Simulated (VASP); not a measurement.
Set up this calculation in VASP 6.6.1, as the native input.

```
Task                   : single point
Functional             : r2SCAN
Potentials or basis    : VASP PAW PBE potentials, release 64 (Rh_pv)
Cutoff                 : 550 eV
k mesh                 : 20 × 20 × 14
Occupations            : gaussian, width 0.1 eV
Spin                   : no spin polarisation
Dipole correction      : no
Further INCAR settings : ALGO = Normal; EDIFF = 1e-06; NBANDS = 22
```

Crystal: Rh.

```
Rh
1.0
     1.93797    1.93797    0.00000
    -1.93797    1.93797    0.00000
     0.00000    0.00000    3.87594
Rh
2
Direct
  0.00000 0.00000 0.00000
  0.50000 0.50000 0.50000
```

This cell differs from its parent crystal: equal strain along all axes, cell held: +2.0 %.

One way to write it, as run:

POSCAR

```
Rh
1.0
    1.9379711376      1.9379711376      0.0000000000
   -1.9379711376      1.9379711376      0.0000000000
    0.0000000000      0.0000000000      3.8759422751
Rh
2
Direct
    0.0000000000      0.0000000000      0.0000000000
    0.5000000000      0.5000000000      0.5000000000
```

INCAR.step1

```
PREC     = Accurate       # precision mode
ENCUT    = 550            # plane-wave cutoff, eV
ISMEAR   = 0              # smearing method
SIGMA    = 0.1            # smearing width, eV
LREAL    = False          # projectors in reciprocal space
LASPH    = True           # aspherical terms in the spheres
NELM     = 120            # most SCF steps
NBANDS   = 22             # bands
GGA      = PE             # functional
ALGO     = Normal         # electronic algorithm
EDIFF    = 1E-5           # SCF threshold, eV
LWAVE    = True           # write WAVECAR
LCHARG   = False          # write CHGCAR
GGA_COMPAT= False
```

INCAR.step2

```
PREC     = Accurate       # precision mode
ENCUT    = 550            # plane-wave cutoff, eV
EDIFF    = 1E-6           # SCF threshold, eV
ISMEAR   = 0              # smearing method
SIGMA    = 0.1            # smearing width, eV
LREAL    = False          # projectors in reciprocal space
LASPH    = True           # aspherical terms in the spheres
NELM     = 120            # most SCF steps
ALGO     = Normal         # electronic algorithm
ISIF     = 2              # what is computed and relaxed
LWAVE    = False          # write WAVECAR
LCHARG   = False          # write CHGCAR
METAGGA  = R2SCAN         # meta-GGA
LMIXTAU  = True         
NBANDS   = 22             # bands
ISTART   = 1            
GGA_COMPAT= False
```

KPOINTS

```
Automatic mesh
0
Gamma
  20 20 14
```

Potentials or basis: VASP PAW PBE potentials, release 64 (Rh_pv).

Run with:

```console
$ cat potpaw_PBE.64/Rh_pv/POTCAR > POTCAR
$ cp INCAR.step1 INCAR
$ mpirun -np 1 vasp_std > vasp.out
$ cp INCAR.step2 INCAR
$ mpirun -np 1 vasp_std > vasp.out
```

It gave:

The pressure is -13.5 GPa and the band gap on the k mesh is zero (bands 15 and 16 overlap by 2.30 eV).

Caveat: the cell differs from its parent crystal (equal strain along all axes, cell held: +2.0 %); the cell stands under tension; the PAW data sets were made with another functional, which shifts forces and pressure a little.

It took 25 min on 1 thread of Oxide Virtual Turin-like Processor, on a shared host, peak memory 0.35 GiB.
